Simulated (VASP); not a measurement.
# Al32H (a cell with a defect) in VASP: single point with PBE

Aim: the single point of Al32H (a cell with a defect) with PBE.

All numbers are computed with VASP 6.6.1; they aren't measurements. Logs are shortened: lines on timing, memory, paths and dates and some standing lists are left out, and cuts for length are marked.

## Step 1: The cell of the first run

The cell holds a defect, 33 atoms: a = 8.100 Å, b = 8.100 Å, c = 8.100 Å, α = 90.00°, β = 90.00°, γ = 90.00°.

## Step 2: Single point, PBE

Input file INCAR:

```
SYSTEM = Al32H
  PREC = Accurate
  ENCUT = 520
  EDIFF = 1E-7
  ISMEAR = 0
  SIGMA = 0.05
  LREAL = Auto
  LASPH = .TRUE.
  NELM = 60
  ALGO = Normal
  ISIF = 2
  LWAVE = .FALSE.
  LCHARG = .FALSE.
  GGA = PE
  NBANDS = 70
```

Input file KPOINTS:

```
Automatic mesh
0
G
  3 3 3
  0 0 0
```

Input file POSCAR:

```
Al32H
1.0
    8.1000000000      0.0000000000      0.0000000000
    0.0000000000      8.1000000000      0.0000000000
    0.0000000000      0.0000000000      8.1000000000
Al H
32 1
Direct
    0.4987328395     -0.0000127160      0.0000106173
    0.7500051852      0.2512351852      0.0000065432
    0.7500395062     -0.0001648148      0.2442417284
    0.0012819753     -0.0000076543      0.0000129630
    0.2499890123      0.2508961728      0.0000107407
    0.4991367901      0.5000385185      0.0000087654
    0.7500001235      0.7487030864      0.0000164198
    0.2499866667     -0.0000076543      0.2487180247
    0.5003287654      0.2496997531      0.2503419753
    0.7500019753      0.5000561728      0.2487027160
    0.4941009877     -0.0001713580      0.4999600000
    0.7500439506      0.2562017284      0.4999571605
    0.7500411111     -0.0001712346      0.7558970370
    0.0008465432      0.5000335802      0.0000076543
    0.2499939506      0.7491746914      0.0000059259
   -0.0003556790      0.2496940741      0.2503554321
    0.2499920988      0.5000335802      0.2491530864
    0.5003392593      0.7504006173      0.2503646914
    0.0057565432     -0.0001646914      0.4999616049
    0.2499932099      0.2512351852      0.4999949383
    0.4987182716      0.5000460494      0.4999969136
    0.7500372840      0.7443983951      0.4999637037
    0.2499891358     -0.0000127160      0.7512675309
    0.5003134568      0.2497102469      0.7496864198
    0.7500032099      0.5000462963      0.7512819753
   -0.0003579012      0.7503981481      0.2503575309
    0.0012972840      0.5000562963      0.4999980247
    0.2499830864      0.7487030864      0.4999998765
   -0.0003425926      0.2496995062      0.7496707407
    0.2499909877      0.5000385185      0.7508630864
    0.5003445679      0.7503986420      0.7496551852
   -0.0003649383      0.7504006173      0.7496606173
    0.7487088889      0.0053946914      0.5012571605
```

Potentials or basis: VASP PAW PBE potentials, release 64 (Al, H).

The run is started by

```sh
> cat potpaw_PBE.64/Al/POTCAR potpaw_PBE.64/H/POTCAR > POTCAR
> mpirun -np 1 vasp_std > vasp.out
```

OUTCAR:

```text
SYSTEM = Al32H
   PREC = Accurate
   ENCUT = 520
   EDIFF = 1E-7
   ISMEAR = 0
   LREAL = Auto
   LASPH = .TRUE.
   NELM = 60
   ISIF = 2
   GGA = PE

 ion  position               nearest neighbor table
   1  0.499  1.000  0.000-  13 2.84   3 2.84   8 2.85  23 2.85  15 2.86   5 2.86  18 2.86  31 2.86
                             9 2.86  24 2.86   2 2.88   7 2.88
   2  0.750  0.251  0.000-  13 2.84   3 2.84  10 2.85  25 2.85  14 2.86   6 2.86  29 2.86  16 2.86
                            24 2.86   9 2.86   4 2.88   1 2.88
   3  0.750  1.000  0.244-  33 2.08   7 2.84   4 2.84   1 2.84   2 2.84  26 2.86  18 2.86  16 2.86
                             9 2.86  22 2.93  19 2.93  11 2.93  12 2.93
   4  0.001  1.000  0.000-  13 2.84   3 2.84   8 2.85  23 2.85  15 2.86   5 2.86  26 2.86  32 2.86
                            16 2.86  29 2.86   2 2.88   7 2.88
   5  0.250  0.251  0.000-  17 2.85  14 2.85  30 2.85   6 2.85   4 2.86   8 2.86  23 2.86   1 2.86
                            24 2.87   9 2.87  29 2.87  16 2.87
   6  0.499  0.500  0.000-  15 2.85  17 2.85   5 2.85  30 2.85   7 2.86  10 2.86  25 2.86   2 2.86
                            24 2.87   9 2.87  31 2.87  18 2.87
   7  0.750  0.749  0.000-  13 2.84   3 2.84  10 2.85  25 2.85  14 2.86   6 2.86  26 2.86  32 2.86
                            18 2.86  31 2.86   1 2.88   4 2.88
   8  0.250  1.000  0.249-  11 2.84  19 2.84   4 2.85   1 2.85  15 2.86   5 2.86  26 2.86  18 2.86
                            16 2.86   9 2.86  20 2.88  28 2.88
   9  0.500  0.250  0.250-  12 2.86  11 2.86   3 2.86  20 2.86  21 2.86   2 2.86  10 2.86   1 2.86
[... 32 lines left out ...]
                            31 2.86  24 2.86  21 2.88  27 2.88
  26  1.000  0.750  0.250-   3 2.86  19 2.86  22 2.86   8 2.86   4 2.86  10 2.86  27 2.86   7 2.86
                            28 2.86  15 2.87  14 2.87  17 2.87
  27  0.001  0.500  0.500-  12 2.84  22 2.84  28 2.85  20 2.85  17 2.86  30 2.86  26 2.86  16 2.86
                            32 2.86  29 2.86  25 2.88  10 2.88
  28  0.250  0.749  0.500-  11 2.84  19 2.84  27 2.85  21 2.85  17 2.86  30 2.86  26 2.86  18 2.86
                            32 2.86  31 2.86  23 2.88   8 2.88
  29  1.000  0.250  0.750-  12 2.86  13 2.86  19 2.86   2 2.86  25 2.86  20 2.86  27 2.86  23 2.86
                             4 2.86  14 2.87   5 2.87  30 2.87
  30  0.250  0.500  0.751-  15 2.85  14 2.85   5 2.85   6 2.85  28 2.86  27 2.86  21 2.86  20 2.86
                            24 2.87  29 2.87  31 2.87  32 2.87
  31  0.500  0.750  0.750-  11 2.86  13 2.86  22 2.86   1 2.86  23 2.86  21 2.86  25 2.86   7 2.86
                            28 2.86  15 2.87   6 2.87  30 2.87
  32  1.000  0.750  0.750-  13 2.86  19 2.86  22 2.86  23 2.86   4 2.86  25 2.86   7 2.86  27 2.86
                            28 2.86  15 2.87  14 2.87  30 2.87
  33  0.749  0.005  0.501-  12 2.03  11 2.06  13 2.06   3 2.08  19 2.08  22 2.11

  LATTYP: Found a simple cubic cell.
 ALAT       =     8.1000000000

  Lattice vectors:

 A1 = (   8.1000000000,   0.0000000000,   0.0000000000)
 A2 = (   0.0000000000,   8.1000000000,   0.0000000000)
 A3 = (   0.0000000000,   0.0000000000,   8.1000000000)

[... 193 lines left out ...]
   EFERMI_NEDOS =   21; number of points for ismear=-14 and -15
   IALGO  =     38    algorithm
   IMIX   =      4    mixing-type and parameters
     AMIX     =   0.40;   BMIX     =  1.00
     AMIX_MAG =   1.60;   BMIX_MAG =  1.00
  volume/ion in A,a.u.               =      16.10       108.68
  Fermi-wavevector in a.u.,A,eV,Ry     =   0.928639  1.754874 11.733269  0.862371
  Thomas-Fermi vector in A             =   2.054837
   LORBIT       =      0    0 simple, 1 ext, 2 COOP (PROOUT), +10 PAW based schemes
   GGA     = PE    functional components
   LHFCALC =     F    Hartree Fock is set to
   AEXX    =    0.0000 exact exchange contribution
   IVDW    =     0    specifies the selected vdW correction
   LEPSILON=     F    determine dielectric tensor
   LRPA    =     F    only Hartree local field effects (RPA)
 non-spin polarized calculation
 Gauss-broadening in eV      SIGMA  =   0.05
  energy-cutoff  :      520.00
  volume of cell :      531.44
 maximum number of plane-waves:     14358
   NGX = 31   NGY = 31   NGZ = 31

 number of electron      96.9999999 magnetization

 Free energy of the ion-electron system (eV)
  ---------------------------------------------------
  ext. energy  EPLUGINS =         0.00000000
  ---------------------------------------------------
  free energy    TOTEN  =      -123.25671388 eV

  energy without entropy =     -123.25361361  energy(sigma->0) =     -123.25516375

 E-fermi :   7.7892     XC(G=0): -10.1961

 val. band max:        7.7216133980   @ k =  -0.3333  -0.3333   0.3333
 cond. band min:       7.9911902023   @ k =   0.0000   0.0000   0.3333
 fundamental gap:      0.2695768043
 Fermi energy:         7.7892022835

 k-point     1 :       0.0000    0.0000    0.0000
  band No.  band energies     occupation
      1      -3.2848      2.00000
      2      -1.6542      2.00000
      3      -0.9224      2.00000
      4      -0.9222      2.00000
      5      -0.8947      2.00000
      6      -0.8947      2.00000
[... 871 lines left out ...]
     59       9.7685      0.00000
     60       9.7685      0.00000
 [bands above 60 left out]

------------------------ aborting loop because EDIFF is reached ----------------------------------------

  FORCE on cell =-STRESS in cart. coord.  units (eV):
  Direction    XX          YY          ZZ          XY          YZ          ZX
  --------------------------------------------------------------------------------------
  -------------------------------------------------------------------------------------
  Total        0.4332018      0.4427006      0.4331663      0.0009894     -0.0009652      0.0015189
  in kB        1.3060077      1.3346447      1.3059009      0.0029828     -0.0029100      0.0045791
  external PRESSURE =       1.3155178 kB  Pullay stress =       0.0000000 kB

 VOLUME and BASIS-vectors are now :
 -----------------------------------------------------------------------------
  energy-cutoff  :      520.00
  volume of cell :      531.44
      direct lattice vectors                 reciprocal lattice vectors
     8.100000000  0.000000000  0.000000000     0.123456790  0.000000000  0.000000000
     0.000000000  8.100000000  0.000000000     0.000000000  0.123456790  0.000000000
     0.000000000  0.000000000  8.100000000     0.000000000  0.000000000  0.123456790

 POSITION                                       TOTAL-FORCE (eV/Angst)
 -----------------------------------------------------------------------------------
      4.03974      8.09990      0.00009        -0.010932      0.000207     -0.000111
      6.07504      2.03501      0.00005        -0.000060      0.010901     -0.000071
      6.07532      8.09867      1.97836        -0.000113      0.000334      0.005248
      0.01038      8.09994      0.00011         0.011016      0.000145     -0.000136
      2.02491      2.03226      0.00009        -0.000875      0.009500      0.000872
      4.04301      4.05031      0.00007        -0.009460      0.001453      0.000674
[... 25 lines left out ...]
      8.09704      6.07825      6.07225        -0.004307      0.003583     -0.004790
      6.06454      0.04370      4.06018         0.004196     -0.018400     -0.004075
 -----------------------------------------------------------------------------------
    total drift:                               -0.001996      0.006075      0.002039

  FREE ENERGIE OF THE ION-ELECTRON SYSTEM (eV)
  ---------------------------------------------------
  free  energy   TOTEN  =      -123.2567138799 eV

  energy  without entropy=     -123.2536136136  energy(sigma->0) =     -123.25516375
```

OSZICAR:

```text
N       E                     dE             d eps       ncg     rms          rms(c)
DAV:   1     0.130933873119E+03    0.13093E+03   -0.33985E+04  1960   0.111E+03
DAV:   2    -0.109899286390E+03   -0.24083E+03   -0.22514E+03  2306   0.145E+02
DAV:   3    -0.123850153114E+03   -0.13951E+02   -0.13297E+02  2440   0.284E+01
DAV:   4    -0.124131158605E+03   -0.28101E+00   -0.27868E+00  2352   0.417E+00
DAV:   5    -0.124134658117E+03   -0.34995E-02   -0.34976E-02  2352   0.547E-01    0.754E+00
DAV:   6    -0.123576097192E+03    0.55856E+00   -0.15712E-01  2848   0.130E+00    0.434E+00
DAV:   7    -0.123269760892E+03    0.30634E+00   -0.55514E-01  2232   0.176E+00    0.766E-01
DAV:   8    -0.123260086974E+03    0.96739E-02   -0.53835E-02  2220   0.633E-01    0.439E-01
DAV:   9    -0.123256946291E+03    0.31407E-02   -0.18418E-02  2282   0.282E-01    0.147E-01
DAV:  10    -0.123256749600E+03    0.19669E-03   -0.29707E-03  2322   0.132E-01    0.149E-01
DAV:  11    -0.123256758055E+03   -0.84556E-05   -0.19777E-04  2320   0.329E-02    0.388E-02
DAV:  12    -0.123256712863E+03    0.45193E-04   -0.49056E-05  2772   0.202E-02    0.804E-03
DAV:  13    -0.123256715693E+03   -0.28307E-05   -0.46774E-05  2236   0.114E-02    0.680E-03
DAV:  14    -0.123256714683E+03    0.10102E-05   -0.18941E-06  2626   0.360E-03    0.207E-03
DAV:  15    -0.123256714361E+03    0.32212E-06   -0.19132E-06  2410   0.243E-03    0.285E-03
DAV:  16    -0.123256713845E+03    0.51564E-06   -0.30625E-07  2418   0.143E-03    0.115E-03
DAV:  17    -0.123256713880E+03   -0.34478E-07   -0.23508E-07  1758   0.763E-04
   1 F= -.12325671E+03 E0= -.12325516E+03  d E =-.310027E-02
```

Run time: 17 min. Hardware: 1 thread of AMD EPYC 7R13 (Zen 3), shared host; peak memory 0.62 GiB.

Results:

- Free energy: -123.2567 eV
- Pressure: 0.1 GPa
- Largest force: 0.019 eV/Å
- Band gap on the k mesh: zero (an odd number of electrons rules out a gap without spin polarisation)

Forces in eV/Å, atoms in the order of the input:
```
Al  -0.011  0.000  0.000
Al   0.000  0.011  0.000
Al   0.000  0.000  0.005
Al   0.011  0.000  0.000
Al  -0.001  0.009  0.001
Al  -0.009  0.001  0.001
Al   0.000 -0.011  0.000
Al   0.000  0.000 -0.011
Al   0.005 -0.005  0.004
Al   0.000  0.000 -0.011
Al   0.003  0.000  0.000
Al  -0.001  0.007  0.001
Al   0.000  0.000 -0.003
Al   0.010  0.002  0.000
Al   0.000 -0.009  0.000
Al  -0.004 -0.005  0.004
Al   0.000  0.002 -0.010
Al   0.005  0.004  0.004
Al  -0.005  0.000  0.000
Al   0.000  0.011  0.000
Al  -0.011  0.000  0.000
Al  -0.001  0.009  0.001
Al   0.000  0.000  0.011
Al   0.005 -0.005 -0.005
Al   0.000  0.000  0.011
Al  -0.004  0.004  0.004
Al   0.011  0.000  0.000
Al   0.000 -0.011  0.000
Al  -0.004 -0.005 -0.005
Al  -0.001  0.001  0.009
Al   0.004  0.004 -0.004
Al  -0.004  0.004 -0.005
H    0.004 -0.018 -0.004
```

The gap in the log of VASP goes by the Fermi energy; the results here count the filled bands.